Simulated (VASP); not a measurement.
**Al3Ru4: single point with PBE**

Crystal: Al3Ru4.

```
Al Ru
1.0
     4.84828    0.00000    0.00000
     0.00000    4.84828    0.00000
     0.00000    0.00000    4.84828
Al Ru
3 4
Direct
  0.50000 0.50000 0.00000
  0.00000 0.50000 0.50000
  0.50000 0.00000 0.50000
  0.50000 0.50000 0.50000
  0.50000 0.00000 0.00000
  0.00000 0.50000 0.00000
  0.00000 0.00000 0.50000
```

The cell was generated, and may not be a known phase.

```json
{
  "Program": "VASP 6.6.1",
  "Task": "single point",
  "Functional": "PBE",
  "Potentials or basis": "VASP PAW PBE potentials, release 64 (Al, Ru_pv)",
  "Cutoff": "500 eV",
  "k mesh": "4 × 4 × 4",
  "Occupations": "gaussian, width 0.2 eV",
  "Spin": "no spin polarisation"
}
```

| Quantity | Value |
| --- | --- |
| Pressure | 0.3 GPa |
| Band gap on the k mesh | zero (an odd number of electrons rules out a gap without spin polarisation) |

Levels at points of the mesh, in eV from the Fermi level:
```csv
k point,band 30,band 31,band 32,band 33,band 34,band 35
"(0.00, 0.00, 0.00)",-0.34,0.12,0.12,0.12,0.49,0.49
"(0.50, 0.00, 0.00)",-0.91,-0.75,-0.46,0.12,0.49,1.97
"(0.50, 0.50, 0.00)",-0.66,-0.66,-0.52,0.11,0.31,0.62
"(0.50, 0.50, 0.50)",-0.06,-0.06,-0.06,0.04,0.04,0.04
```

Wall time 37 s on 1 thread of Intel Xeon 8481C, on a shared host, peak memory 0.21 GiB.
